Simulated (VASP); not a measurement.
Set up this calculation in VASP 6.6.1, as the native input.

- Task: single point
- Functional: PBE
- Potentials or basis: VASP PAW PBE potentials, release 64 (Co_sv, Al)
- Cutoff: 690 eV
- k mesh: 15 × 15 × 14
- Occupations: fermi-dirac, width 0.1 eV
- Spin: no spin polarisation
- Dipole correction: no
- Further INCAR settings: ALGO = Normal; EDIFF = 1e-06; NBANDS = 17

The structure of AlCo (WC type) lies in POSCAR:

```
AlCo
1.0
    2.2003647418      0.0000000000      0.0000000000
   -1.1001823709      1.9055717640      0.0000000000
    0.0000000000      0.0000000000      3.2064284937
Co Al
1 1
Direct
    0.0000000000      0.0000000000      0.0000000000
    0.3333333333      0.6666666667      0.5000000000
```

One way to write it, as run:

INCAR

```
PREC = Accurate ; ENCUT = 690
EDIFF = 1E-6 ; ISMEAR = -1
SIGMA = 0.1 ; LREAL = F
LASPH = T ; NELM = 120
ALGO = Normal ; ISIF = 2
LWAVE = F ; LCHARG = F
GGA = PE ; NBANDS = 17
GGA_COMPAT = F
```

KPOINTS

```
Automatic mesh
0
Gamma
  15 15 14
```

Potentials or basis: VASP PAW PBE potentials, release 64 (Co_sv, Al).

Command:

```sh
$ cat potpaw_PBE.64/Co_sv/POTCAR potpaw_PBE.64/Al/POTCAR > POTCAR
$ mpirun -np 1 vasp_std > vasp.out
```

Results of the run:

```yaml
Pressure: 339.8 GPa
Band_gap_on_the_k_mesh: zero (bands 10 and 11 overlap by 2.87 eV)
```

Caveat: the cell stands under pressure; the run has no spin polarisation.

Wall time 34 s on 1 thread of AMD EPYC 9R45 96-Core Processor (Zen 5) (shared host), peak memory 0.16 GiB.
